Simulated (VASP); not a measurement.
Write the native input for VASP 6.6.1 that does the following.

```
Task                               : single point
Functional                         : r2SCANh
Potentials or basis                : VASP PAW PBE potentials, release 64 (Ti_sv, B)
Cutoff                             : 520 eV
k mesh                             : 5 × 5 × 4
Occupations                        : fermi-dirac, width 0.05 eV
Spin                               : no spin polarisation
Dipole correction                  : no
Grid for exact exchange (PRECFOCK) : Normal
Further INCAR settings             : ALGO = Normal; EDIFF = 1e-07; NBANDS = 16
Share of exact exchange            : 0.1
```

The system is TiB2.

```
Ti B
1.0
     3.02920    0.00000    0.00000
    -1.51460    2.62336    0.00000
     0.00000    0.00000    3.22840
Ti B
1 2
Direct
  0.00000 0.00000 0.00000
  0.66667 0.33333 0.50000
  0.33333 0.66667 0.50000
```

One way to write it, as run:

POSCAR

```
TiB2
1.0
    3.0292000000      0.0000000000      0.0000000000
   -1.5146000000      2.6233641531      0.0000000000
    0.0000000000      0.0000000000      3.2284000000
Ti B
1 2
Direct
    0.0000000000      0.0000000000      0.0000000000
    0.6666666667      0.3333333333      0.5000000000
    0.3333333333      0.6666666667      0.5000000000
```

INCAR.step1

```
PREC = Accurate ; ENCUT = 520
EDIFF = 1E-5 ; ISMEAR = -1
SIGMA = 0.05 ; LREAL = F
LASPH = T ; NELM = 60
ALGO = Normal ; ISIF = 2
LWAVE = T ; LCHARG = F
NBANDS = 16 ; GGA = PE
```

INCAR.step2

```
PREC = Accurate ; ENCUT = 520
EDIFF = 1E-7 ; ISMEAR = -1
SIGMA = 0.05 ; LREAL = F
LASPH = T ; NELM = 60
ALGO = Normal ; ISIF = 2
LWAVE = F ; LCHARG = F
METAGGA = R2SCAN ; LHFCALC = T
AEXX = 0.1 ; LMIXTAU = T
PRECFOCK = Normal ; NBANDS = 16
ISTART = 1
```

KPOINTS

```
Automatic mesh
0
Gamma
  5 5 4
```

Potentials or basis: VASP PAW PBE potentials, release 64 (Ti_sv, B).

The run is started by

```bash
$ cat potpaw_PBE.64/Ti_sv/POTCAR potpaw_PBE.64/B/POTCAR > POTCAR
$ cp INCAR.step1 INCAR
$ mpirun -np 1 vasp_std > vasp.out
$ cp INCAR.step2 INCAR
$ mpirun -np 1 vasp_std > vasp.out
```

It gave:

```
Pressure               : -2.3 GPa
Band gap on the k mesh : zero (bands 9 and 10 overlap by 0.99 eV)
```

Caveat: the k points lie up to 0.49 Å⁻¹ apart, too coarse for converged energies and pressures of a metal; the PAW data sets were made with another functional, which shifts forces and pressure a little.

Run time: 30 min on 1 thread of AMD EPYC 7R43 64-Core Processor (Zen 3), on a shared host, peak memory 0.12 GiB.
